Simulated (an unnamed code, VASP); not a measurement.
## ScAl7N8: VASP beside the unnamed code

```
CELL_PARAMETERS angstrom
3.37161 0.00000 4.21492
3.37161 0.00000 -4.21492
-3.37161 5.85401 0.00000
ATOMIC_POSITIONS crystal
Sc 0.16771 0.16771 0.33542
Al 0.16923 0.16923 0.83385
Al 0.66539 0.66539 0.33078
Al 0.66461 0.66461 0.83385
Al 0.08125 0.58125 0.16251
Al 0.58125 0.08125 0.16251
Al 0.08170 0.58868 0.67038
Al 0.58868 0.08170 0.67038
N 0.42539 0.90929 0.33467
N 0.90929 0.42539 0.33467
N 0.41614 0.91614 0.83228
N 0.91614 0.41614 0.83228
N 0.33958 0.33958 0.15629
N 0.34239 0.34239 0.68478
N 0.81671 0.81671 0.15629
N 0.83455 0.83455 0.66909
```

Alike in both runs: functional PBE; k mesh 6 × 6 × 6; occupations gaussian, width 0.02 eV; no spin polarisation.

The unnamed code relaxed the structure, and its values are those at the end. VASP's run is a single point on that final structure, the one shown.

```csv
,VASP,unnamed code
version,VASP 6.6.1,unnamed code
potentials or method,"VASP PAW PBE potentials, release 64 (Sc_sv, Al, N)","scalar-relativistic, plane waves, PAW"
plane-wave cutoff (eV),600,420
valence electrons in the cell,72,72
```

|  | VASP | unnamed code | unnamed code less VASP |
| --- | --- | --- | --- |
| gap on the k mesh at the Fermi level (eV) | 2.93 | 2.92 | -0.004 |
| least direct gap on the mesh (eV) | 2.93 | 2.92 | -0.004 |
| pressure (GPa) | -0.1 | 0.0 | +0.08 |
| rms of the force components (eV/Å) | 0.018 | 0.000 | -0.0175 |

Time and hardware:

- unnamed code: 12 s of wall time on 8 threads of an Intel Xeon 6975P-C (Granite Rapids), started by `dft run input.yaml --threads 8 --pin off --max-ram 24576MiB --backend cpu --events-out ev --progress --plain --runs-dir out`.

Each time is that of a single run on a shared host, so it is rough. The unnamed code's time covers its whole relaxation, of 4 steps. The unnamed code was a development build. These times show the scale of the cost.
